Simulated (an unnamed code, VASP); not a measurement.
**Re: VASP beside the unnamed code**

```xyz
12
Lattice="3.1755 1.8334 5.4154 -3.1755 1.8334 5.4154 0.0000 -3.6667 5.4154" Properties=species:S:1:pos:R:3 pbc="T T T"
Re   -2.0432    1.1796    3.6500
Re    0.0000   -2.3592    3.6500
Re    2.0432    1.1796    3.6500
Re    2.0432   -1.1796   12.5964
Re   -2.0432   -1.1796   12.5964
Re    0.0000    2.3592   12.5964
Re   -1.3001    0.7506    5.8105
Re    0.0000   -1.5012    5.8105
Re    1.3001    0.7506    5.8105
Re    1.3001   -0.7506   10.4358
Re   -1.3001   -0.7506   10.4358
Re    0.0000    1.5012   10.4358
```

Alike in both runs: task relaxation of cell and atoms; functional PBEsol; k mesh 3 × 3 × 3; occupations gaussian, width 0.1 eV; no spin polarisation.

```csv
,VASP,unnamed code
version,VASP 6.6.1,unnamed code
potentials or method,"VASP PAW PBE potentials, release 64 (Re), cutoff 600 eV","scalar-relativistic, plane waves, PAW"
valence electrons in the cell,84,180
```

|  | VASP | unnamed code | unnamed code less VASP |
| --- | --- | --- | --- |
| gap on the k mesh at the Fermi level, each at its own relaxed structure (eV) | none | none | - |
| relaxed volume (Å³/atom) | 20.05 | 20.09 | +0.034 |
| relaxed cell length with the largest relative difference (Å) | 7.508 | 7.498 | -0.0103 |

VASP's potentials were made for PBE, not for PBEsol. A gap of «none» marks a metal or a gap that the smearing closes. VASP's potentials hold 84 valence electrons a cell and the unnamed code's 180, so a difference there can come from the potentials and not from the codes.

The k mesh is coarse, so the values compare programs but aren't converged. Spin-orbit coupling is off throughout. Noted on VASP's run: the volume moved by over 15 %.
